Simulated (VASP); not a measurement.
Here is a VASP 6.6.1 calculation.

File POSCAR:

```
Sn
1.0
    3.1840927596      0.0000000000      0.0000000000
   -1.5920463798      4.1617642375      0.0000000000
    1.5920463798      0.0000000000      4.1617642375
Sn
2
Direct
    0.0000000000      0.0000000000      0.0000000000
    0.7500000000      0.5000000000      0.5000000000
```

The input INCAR.step1:

```
PREC = Accurate
ENCUT = 520
ISMEAR = 0
SIGMA = 0.1
LREAL = F
LASPH = T
NELM = 80
ISYM = 0
NBANDS = 21
GGA = PE
ALGO = Normal
EDIFF = 1E-4
LWAVE = T
LCHARG = F
```

File INCAR.step2:

```
PREC = Accurate
ENCUT = 520
EDIFF = 1E-7
ISMEAR = 0
SIGMA = 0.1
LREAL = F
LASPH = T
NELM = 80
ALGO = Normal
ISIF = 2
LWAVE = F
LCHARG = T
METAGGA = R2SCAN
LMIXTAU = T
LELF = T
LVHAR = T
ISYM = 0
NBANDS = 21
ISTART = 1
```

The input KPOINTS:

```
regular mesh
0
Gamma
  12 8 8
```

Potentials or basis: VASP PAW PBE potentials, release 64 (Sn_d).

Launch:

```sh
$ cat potpaw_PBE.64/Sn_d/POTCAR > POTCAR
$ cp INCAR.step1 INCAR
$ mpirun -np 1 vasp_std > vasp.out
$ cp INCAR.step2 INCAR
$ mpirun -np 1 vasp_std > vasp.out
```

**Question.** Predict the largest force.

**Answer.** 0.005 eV/Å.

**Question.** What does it give for the pressure?

**Answer.** 0.0 GPa.

**Question.** Predict the band gap on the k mesh.

**Answer.** Zero (bands 14 and 15 overlap by 4.22 eV).

Stress tensor (GPa, compression positive):
```
 0.22  0.10 -0.10
 0.10 -0.18 -0.58
-0.10 -0.58 -0.18
```

Caveat: the PAW data sets were made with another functional, which shifts forces and pressure a little; spin-orbit coupling is left out, which moves the levels of the heavy elements.

The r2SCAN single point behind this (2 atoms in its input) took 16 min of wall time on one MPI rank of AMD EPYC 9R45 (Zen 5). The host was shared with other jobs.
